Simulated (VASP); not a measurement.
Set up this calculation in VASP 6.6.1, as the native input.

- Task: single point
- Functional: PBEsol
- Dispersion: D4
- Potentials or basis: VASP PAW PBE potentials, release 64 (O)
- Cutoff: 600 eV
- k mesh: 6 × 6 × 4
- Occupations: fermi-dirac, width 0.1 eV
- Spin: no spin polarisation
- Dipole correction: no
- Further INCAR settings: ALGO = Normal; EDIFF = 1e-06; NBANDS = 13

The structure of O lies in POSCAR:

```
O
1.0
    3.3057010000      0.0000000000      0.0000000000
   -1.6528510000      2.8628210000      0.0000000000
    0.0000000000      0.0000000000      5.2091000000
O
2
Direct
    0.3333333333      0.6666666667      0.8827320000
    0.6666666667      0.3333333333      0.3893440000
```

The input as run:

INCAR

```
SYSTEM = O
PREC = Accurate ; ENCUT = 600
EDIFF = 1E-6 ; ISMEAR = -1
SIGMA = 0.1 ; LREAL = .False.
LASPH = .True. ; NELM = 120
ALGO = Normal ; ISIF = 2
LWAVE = .False. ; LCHARG = .False.
GGA = PS ; IVDW = 13
NBANDS = 13 ; GGA_COMPAT = .False.
```

KPOINTS

```
Automatic mesh
0
Gamma
  6 6 4
  0 0 0
```

Potentials or basis: VASP PAW PBE potentials, release 64 (O).

Launch:

```sh
$ cat potpaw_PBE.64/O/POTCAR > POTCAR
$ mpirun -np 1 vasp_std > vasp.out
```

It gave:

```json
{
 "Pressure": "-7.9 GPa",
 "Largest force": "0.090 eV/Å",
 "Band gap on the k mesh": "zero (band 6 reaches -5.74 eV, above the bottom of band 7 at -6.23 eV)",
 "Dispersion energy per atom": "-0.021 eV"
}
```

Caveat: the k points lie up to 0.37 Å⁻¹ apart; the PAW data sets were made with another functional, which shifts forces and pressure a little; pairwise dispersion overbinds metals, which lowers pressure and volume.

Run time: 31 s on 1 thread of AMD EPYC 7R13 (shared host), peak memory 0.13 GiB.
